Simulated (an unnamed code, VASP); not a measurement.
## One calculation of Re, two programs

```
Re
1.0
     2.76534    0.00000    0.00691
    -1.38267    2.39485   -0.00346
     0.01118    0.00000    4.47358
Re
2
Direct
  0.33333 0.66667 0.25000
  0.66667 0.33333 0.75000
```

Change from the starting cell: strain +0.0050 x Voigt [0, 0, 0, 0, 1, 0], atoms carried along.

Alike in both runs: task single point; functional PBE; k mesh 21 × 21 × 12; occupations gaussian, width 0.15 eV; no spin polarisation.

|  | VASP | unnamed code |
| --- | --- | --- |
| version | VASP 6.6.1 | unnamed code |
| potentials or method | VASP PAW PBE potentials, release 64 (Re) | scalar-relativistic, plane waves, PAW |
| plane-wave cutoff (eV) | 520 | 420 |
| valence electrons in the cell | 14 | 30 |

|  | VASP | unnamed code | unnamed code less VASP |
| --- | --- | --- | --- |
| gap on the k mesh at the Fermi level (eV) | none | none | - |
| pressure (GPa) | 3.0 | 3.4 | +0.46 |
| traceless stress, the component that is largest in VASP (GPa) | -0.81 | -0.82 | -0.007 |

A gap of «none» marks a metal or a gap that the smearing closes. VASP's potentials hold 14 valence electrons a cell and the unnamed code's 30, so a difference there can come from the potentials and not from the codes.

Neither program's run includes spin-orbit coupling.

Time and hardware:

|  | VASP | unnamed code |
| --- | --- | --- |
| wall time | not given | 43 s |
| run on | 1 core | 1 thread |
| processor | Intel Xeon Platinum 8488C (Sapphire Rapids) | not recorded |
| launch command | `mpirun -np 1 vasp_std > vasp.out` | `dft run input.yaml --threads 1 --pin off --max-ram 1228MiB --backend cpu --events-out ev --progress --plain --runs-dir out` |

Each time is that of a single run on a shared host, so it is rough. A time includes anything else that the run computed. The unnamed code was a development build.
